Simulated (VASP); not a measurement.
# CdSe (P6_3mc) in VASP: relaxation of cell and atoms with PBEsol

Aim: the relaxation of cell and atoms of CdSe with PBEsol.

Everything below comes from runs of VASP 6.6.1. Logs are shortened: lines on timing, memory, paths and dates and some standing lists are left out, and cuts for length are marked.

## 1. The cell of the first run

It takes space group P6_3mc (No. 186, hexagonal). The conventional cell has a = 3.641 Å, b = 3.641 Å, c = 7.116 Å, α = 90.00°, β = 90.00°, γ = 120.00°. Within 3.1 Å of Cd (site symmetry 3m) lie 4 Se at 2.35 to 2.43 Å. Se (site symmetry 3m) has 4 Cd at 2.35 to 2.43 Å within 3.1 Å.

## 2. Relaxation of cell and atoms, PBEsol, target pressure 40 GPa, at which the enthalpy is minimised

INCAR

```
SYSTEM = CdSe
ALGO = Normal
EDIFF = 1E-7
EDIFFG = -0.004
ENCUT = 500
GGA = PS
GGA_COMPAT = .FALSE.
IBRION = 2
ISIF = 3
ISMEAR = 0
LASPH = .TRUE.
LCHARG = .FALSE.
LREAL = .FALSE.
LWAVE = .FALSE.
NELM = 120
NELMIN = 4
NSW = 70
PREC = Accurate
PSTRESS = 400.0
SIGMA = 0.01
```

KPOINTS

```
k-points
0
G
  15 15 8
  0 0 0
```

POSCAR

```
CdSe
1.0
    3.6408320846      0.0000000000      0.0000000000
   -1.8204160423      3.1530530762      0.0000000000
    0.0000000000      0.0000000000      7.1156009618
Cd Se
2 2
Direct
    0.3333333333      0.6666666667      0.0275272930
    0.6666666667      0.3333333333      0.5275272930
    0.3333333333      0.6666666667      0.3574727070
    0.6666666667      0.3333333333      0.8574727070
```

Potentials or basis: VASP PAW PBE potentials, release 64 (Cd, Se).

The run is started by

```
$ cat potpaw_PBE.64/Cd/POTCAR potpaw_PBE.64/Se/POTCAR > POTCAR
$ mpirun -np 1 vasp_std > vasp.out
```

OUTCAR:

```text
SYSTEM = CdSe
   EDIFF = 1E-7
   EDIFFG = -0.004
   ENCUT = 500
   GGA = PS
   IBRION = 2
   ISIF = 3
   ISMEAR = 0
   LASPH = .TRUE.
   LREAL = .FALSE.
   NELM = 120
   NELMIN = 4
   NSW = 70
   PREC = Accurate
   PSTRESS = 400.0

 ion  position               nearest neighbor table
   1  0.333  0.667  0.028-   3 2.35   4 2.43   4 2.43   4 2.43
   2  0.667  0.333  0.528-   4 2.35   3 2.43   3 2.43   3 2.43
   3  0.333  0.667  0.357-   1 2.35   2 2.43   2 2.43   2 2.43
   4  0.667  0.333  0.857-   2 2.35   1 2.43   1 2.43   1 2.43

  LATTYP: Found a hexagonal cell.
 ALAT       =     3.6408320846
 C/A-ratio  =     1.9543886662

  Lattice vectors:

 A1 = (   3.6408320846,   0.0000000000,   0.0000000000)
 A2 = (  -1.8204160423,   3.1530530762,   0.0000000000)
 A3 = (   0.0000000000,   0.0000000000,   7.1156009618)

Analysis of symmetry for initial positions (statically):
=====================================================================
 Subroutine PRICEL returns:
 Original cell was already a primitive cell.

 Routine SETGRP: Setting up the symmetry group for a
 hexagonal supercell.

 Subroutine GETGRP returns: Found 12 space group operations
 (whereof  6 operations were pure point group operations)
 out of a pool of 24 trial point group operations.

The static configuration has the point symmetry C_3v.
 The point group associated with its full space group is C_6v.

Analysis of symmetry for dynamics (positions and initial velocities):
=====================================================================
 Subroutine PRICEL returns:
 Original cell was already a primitive cell.

 Routine SETGRP: Setting up the symmetry group for a
 hexagonal supercell.

 Subroutine GETGRP returns: Found 12 space group operations
 (whereof  6 operations were pure point group operations)
 out of a pool of 24 trial point group operations.

The dynamic configuration has the point symmetry C_3v.
 The point group associated with its full space group is C_6v.

 Subroutine INISYM returns: Found 12 space group operations
 (whereof  6 operations are pure point group operations),
 and found     1 'primitive' translations

----------------------------------------------------------------------------------------

                                     Primitive cell

  volume of cell :      81.6852

  direct lattice vectors                    reciprocal lattice vectors
     3.640832085  0.000000000  0.000000000     0.274662488  0.158576462  0.000000000
    -1.820416042  3.153053076  0.000000000     0.000000000  0.317152923  0.000000000
     0.000000000  0.000000000  7.115600962     0.000000000  0.000000000  0.140536267

  length of vectors
     3.640832085  3.640832085  7.115600962     0.317152923  0.317152923  0.140536267

  position of ions in fractional coordinates (direct lattice)
     0.333333333  0.666666667  0.027527293
     0.666666667  0.333333333  0.527527293
     0.333333333  0.666666667  0.357472707
     0.666666667  0.333333333  0.857472707

  ion indices of the primitive-cell ions
   primitive index   ion index
                 1           1
                 2           2
                 3           3
                 4           4

----------------------------------------------------------------------------------------

 KPOINTS: k-points

Automatic generation of k-mesh.
 Grid dimensions read from file:
 generate k-points for:   15   15    8

 Generating k-lattice:

  Cartesian coordinates                     Fractional coordinates (reciprocal lattice)
     0.018310833  0.010571764  0.000000000     0.066666667 -0.000000000  0.000000000
     0.000000000  0.021143528  0.000000000     0.000000000  0.066666667  0.000000000
     0.000000000  0.000000000  0.017567033     0.000000000  0.000000000  0.125000000

  Length of vectors
     0.021143528  0.021143528  0.017567033

  Shift w.r.t. Gamma in fractional coordinates (k-lattice)
     0.000000000  0.000000000  0.000000000

 Subroutine IBZKPT returns following result:
 ===========================================

 Found    135 irreducible k-points:

 Following reciprocal coordinates:
            Coordinates               Weight
  0.000000  0.000000  0.000000      1.000000
  0.066667  0.000000  0.000000      6.000000
  0.133333  0.000000  0.000000      6.000000
  0.200000  0.000000  0.000000      6.000000
  0.266667  0.000000  0.000000      6.000000
  0.333333  0.000000  0.000000      6.000000
[... 16 lines left out ...]
  0.333333  0.200000  0.000000     12.000000
  0.400000  0.200000  0.000000      6.000000
 [... further k-points ...]
   k-points           NKPTS =    135   k-points in BZ     NKDIM =    135   number of bands    NBANDS=     22
   number of dos      NEDOS =    301   number of ions     NIONS =      4
   total plane-waves  NPLWV =  42336
   dimension x,y,z NGX =    28 NGY =   28 NGZ =   54
   dimension x,y,z NGXF=    56 NGYF=   56 NGZF=  108
   ions per type =               2   2
   NGX,Y,Z   is equivalent  to a cutoff of  12.79, 12.79, 12.62 a.u.
   NGXF,Y,Z  is equivalent  to a cutoff of  25.57, 25.57, 25.23 a.u.
 SYSTEM =  CdSe
   PREC   = accura    normal or accurate (medium, high low for compatibility)
   ISTART =      0    job   : 0-new  1-cont  2-samecut
   ICHARG =      2    charge: 1-file 2-atom 10-const
   ISPIN  =      1    spin polarized calculation?
   LNONCOLLINEAR =      F non collinear calculations
   LSORBIT =      F    spin-orbit coupling
   LASPH  =      T    aspherical Exc in radial PAW
   ENCUT  =  500.0 eV  36.75 Ry    6.06 a.u.   6.64  6.64 12.97*2*pi/ulx,y,z
   NELM   =    120;   NELMIN=  4; NELMDL= -5     # of ELM steps
   EDIFF  = 0.1E-06   stopping-criterion for ELM
   LREAL  =      F    real-space projection
   EDIFFG = -.4E-02   stopping-criterion for IOM
   NSW    =     70    number of steps for IOM
   IBRION =      2    ionic relax: 0-MD 1-quasi-New 2-CG
   NFREE  =      1    steps in history (QN), initial steepest desc. (CG)
   ISIF   =      3    stress and relaxation
   ISYM   =      2    0-nonsym 1-usesym 2-fastsym
   POTIM  = 0.5000    time-step for ionic-motion
   TEBEG  =    0.0;   TEEND  =   0.0 temperature during run
   PSTRESS=  400.0 pullay stress
   NELECT =      36.0000    total number of electrons
   NUPDOWN=      -1.0000    fix difference up-down
   EMIN   =  10.00;   EMAX   =-10.00  energy-range for DOS
   EFERMI =   0.00;   METHOD = LEGACY
   ISMEAR =     0;   SIGMA  =   0.01  broadening in eV -4-tet -1-fermi 0-gaus
   EFERMI_NEDOS =   21; number of points for ismear=-14 and -15
   IALGO  =     38    algorithm
   IMIX   =      4    mixing-type and parameters
     AMIX     =   0.40;   BMIX     =  1.00
     AMIX_MAG =   1.60;   BMIX_MAG =  1.00
  volume/ion in A,a.u.               =      20.42       137.81
  Fermi-wavevector in a.u.,A,eV,Ry     =   1.245837  2.354290 21.117730  1.552109
  Thomas-Fermi vector in A             =   2.380041
   LORBIT       =      0    0 simple, 1 ext, 2 COOP (PROOUT), +10 PAW based schemes
   GGA     = PS    functional components
   LHFCALC =     F    Hartree Fock is set to
   AEXX    =    0.0000 exact exchange contribution
   IVDW    =     0    specifies the selected vdW correction
   LEPSILON=     F    determine dielectric tensor
   LRPA    =     F    only Hartree local field effects (RPA)
 conjugate gradient relaxation of ions
 non-spin polarized calculation
 Gauss-broadening in eV      SIGMA  =   0.01
  energy-cutoff  :      500.00
  volume of cell :       81.69
 maximum number of plane-waves:      2125
 NGX is ok and might be reduce to    28

--------------------------------------- Ionic step        1  -------------------------------------------

 number of electron      36.0000009 magnetization

 Free energy of the ion-electron system (eV)
  ---------------------------------------------------
  ext. energy  EPLUGINS =         0.00000000
  ---------------------------------------------------
  free energy    TOTEN  =        -9.85249314 eV

  energy without entropy =       -9.85249313  energy(sigma->0) =       -9.85249313

------------------------ aborting loop because EDIFF is reached ----------------------------------------

  FORCE on cell =-STRESS in cart. coord.  units (eV):
  Direction    XX          YY          ZZ          XY          YZ          ZX
  --------------------------------------------------------------------------------------
  -------------------------------------------------------------------------------------
  Total       15.8570745     15.8570745     16.0578022      0.0000000      0.0000000      0.0000000
  in kB      311.0212995    311.0212995    314.9583822      0.0000000      0.0000000      0.0000000
  external PRESSURE =     -87.6663396 kB  Pullay stress =     400.0000000 kB
[... 25 lines left out ...]
  enthalpy is  TOTEN    =        10.5410612386 eV   P V=       20.3935543753

--------------------------------------- Ionic step        2  -------------------------------------------

 number of electron      36.0000003 magnetization

 E-fermi :   6.6140     XC(G=0): -11.5639

 val. band max:        6.5717332832   @ k =   0.0000   0.0000   0.0000
 cond. band min:       6.8205477578   @ k =   0.0000   0.0000   0.0000
 fundamental gap:      0.2488144747
 Fermi energy:         6.6140181809

 k-point     1 :       0.0000    0.0000    0.0000
  band No.  band energies     occupation
      1     -10.5492      2.00000
      2      -9.6102      2.00000
      3      -5.1358      2.00000
      4      -4.5767      2.00000
      5      -4.5767      2.00000
      6      -4.3594      2.00000
[... 574 lines left out ...]
      6      -4.2157      2.00000
[... 14 lines left out ...]
     21      11.6258      0.00000
     22      11.9748      0.00000

 [... further k-points ...]

------------------------ aborting loop because EDIFF is reached ----------------------------------------

  FORCE on cell =-STRESS in cart. coord.  units (eV):
  Direction    XX          YY          ZZ          XY          YZ          ZX
  --------------------------------------------------------------------------------------
  -------------------------------------------------------------------------------------
  Total       29.5829307     29.5829307     34.2729378      0.0000000      0.0000000      0.0000000
  in kB      685.1826039    685.1826039    793.8098154      0.0000000      0.0000000      0.0000000
  external PRESSURE =     321.3916744 kB  Pullay stress =     400.0000000 kB
[... 59 lines left out ...]
  FREE ENERGIE OF THE ION-ELECTRON SYSTEM (eV)
  ---------------------------------------------------
  free  energy   TOTEN  =        -9.0956106810 eV

  energy  without entropy=       -9.0956106810  energy(sigma->0) =       -9.09561068

  enthalpy is  TOTEN    =        10.4392118815 eV   P V=       19.5348225626

[... ionic steps 4 to 26 ...]

--------------------------------------- Ionic step       27  -------------------------------------------

 number of electron      35.9999998 magnetization

------------------------ aborting loop because EDIFF is reached ----------------------------------------

  FORCE on cell =-STRESS in cart. coord.  units (eV):
  Direction    XX          YY          ZZ          XY          YZ          ZX
  --------------------------------------------------------------------------------------
  -------------------------------------------------------------------------------------
  Total       19.0367062     19.0367062     19.0481687      0.0000000      0.0000000      0.0000000
  in kB      400.2577853    400.2577854    400.4987898      0.0000000      0.0000000      0.0000000
  external PRESSURE =       0.3381202 kB  Pullay stress =     400.0000000 kB
[... 65 lines left out ...]
  enthalpy is  TOTEN    =        10.3781758075 eV   P V=       19.0263340221

--------------------------------------- Ionic step       29  -------------------------------------------

 number of electron      35.9999999 magnetization

 Free energy of the ion-electron system (eV)
  ---------------------------------------------------
  ext. energy  EPLUGINS =         0.00000000
  ---------------------------------------------------
  free energy    TOTEN  =        -8.65270216 eV

  energy without entropy =       -8.65269036  energy(sigma->0) =       -8.65269626

 E-fermi :   5.4423     XC(G=0): -11.1033

 val. band max:        5.4366934885   @ k =   0.0000   0.0000   0.1250
 cond. band min:       5.4743736042   @ k =   0.0667   0.0000   0.0000
 fundamental gap:      0.0376801157
 Fermi energy:         5.4422889063

 k-point     1 :       0.0000    0.0000    0.0000
  band No.  band energies     occupation
      1     -10.6834      2.00000
      2      -9.9087      2.00000
      3      -5.4691      2.00000
      4      -4.9307      2.00000
      5      -4.9307      2.00000
      6      -4.7974      2.00000
[... 574 lines left out ...]
      6      -4.7502      2.00000
[... 14 lines left out ...]
     21       9.6442      0.00000
     22       9.7500      0.00000

 [... further k-points ...]

------------------------ aborting loop because EDIFF is reached ----------------------------------------

  FORCE on cell =-STRESS in cart. coord.  units (eV):
  Direction    XX          YY          ZZ          XY          YZ          ZX
  --------------------------------------------------------------------------------------
  -------------------------------------------------------------------------------------
  Total       19.0228069     19.0228070     19.0279311      0.0000000     -0.0000000      0.0000000
  in kB      399.8304011    399.8304012    399.9381033      0.0000000     -0.0000000      0.0000000
  external PRESSURE =      -0.1336982 kB  Pullay stress =     400.0000000 kB
[... 19 lines left out ...]
  FREE ENERGIE OF THE ION-ELECTRON SYSTEM (eV)
  ---------------------------------------------------
  free  energy   TOTEN  =        -8.6527021622 eV

  energy  without entropy=       -8.6526903553  energy(sigma->0) =       -8.65269626

  enthalpy is  TOTEN    =        10.3781738286 eV   P V=       19.0308759908

 reached required accuracy - stopping structural energy minimisation
```

It took 53 min on 1 thread of Oxide Virtual Turin-like, shared host; peak memory 0.34 GiB.

Results:

* Free energy: -8.6527 eV
* Relaxed volume: 19.06 Å³/atom
* Relaxed cell: a = 3.463 Å, b = 3.463 Å, c = 7.341 Å, α = 90.00°, β = 90.00°, γ = 120.00°
* Space group after relaxing (to 0.1 Å): P6_3mc (No. 186)
* Energy change on relaxing (the run minimises the enthalpy): +299.9 meV/atom
* Ionic steps: 29
* Pressure after relaxing: 40.0 GPa
* Largest force after relaxing: 0.004 eV/Å
* Band gap on the k mesh: zero (bands 18 and 19 overlap by 0.04 eV)

Forces in eV/Å, atoms in the order of the input:
```
Cd   0.000  0.000 -0.004
Cd   0.000  0.000 -0.004
Se   0.000  0.000  0.004
Se   0.000  0.000  0.004
```

The path:
```tsv
step	energy change (eV)	largest force (eV/Å)	pressure (GPa)	volume (Å³)
1	0.0000	0.0051	31.23	81.69
2	3.8297	0.7396	72.14	69.17
3	0.7569	0.1602	39.59	78.25
4	0.7926	0.1674	39.98	78.10
5	0.8383	0.2521	39.96	77.86
6	1.0021	0.4418	39.86	77.09
7	1.4523	0.4984	39.56	75.34
8	1.1511	0.4746	39.73	76.46
9	1.1802	0.3364	39.74	76.33
10	1.2395	0.0695	39.75	76.07
11	1.2427	0.0553	39.76	76.06
12	1.2459	0.0483	39.91	76.05
13	1.2525	0.0323	40.19	76.02
14	1.2673	0.0045	40.77	75.96
15	1.2580	0.0181	40.42	76.00
16	1.2297	0.0122	40.20	76.11
17	1.2147	0.0285	40.08	76.17
18	1.2051	0.0096	39.97	76.21
19	1.2038	0.0072	39.97	76.21
20	1.2033	0.0059	39.96	76.21
21	1.2053	0.0014	39.99	76.20
22	1.2060	0.0001	40.00	76.20
23	1.2074	0.0031	40.02	76.20
24	1.2068	0.0016	40.01	76.20
25	1.2066	0.0005	40.02	76.20
26	1.2061	0.0067	40.04	76.20
27	1.2062	0.0049	40.03	76.20
28	1.2043	0.0045	40.02	76.21
29	1.1998	0.0035	39.99	76.23
```

Final structure:
```
Cd Se
1.0
     3.46262    0.00000    0.00000
    -1.73131    2.99872    0.00000
     0.00000    0.00000    7.34122
Cd Se
2 2
Direct
  0.33333 0.66667 0.03522
  0.66667 0.33333 0.53522
  0.33333 0.66667 0.34978
  0.66667 0.33333 0.84978
```

Caveat: the cell is relaxed towards a set pressure, so the run minimises the enthalpy, not the energy; semilocal functionals underestimate gaps, and a narrow one can read as zero; the PAW data sets were made with another functional, which shifts forces and pressure a little.

The gap in the log of VASP goes by the Fermi energy; the results here count the filled bands.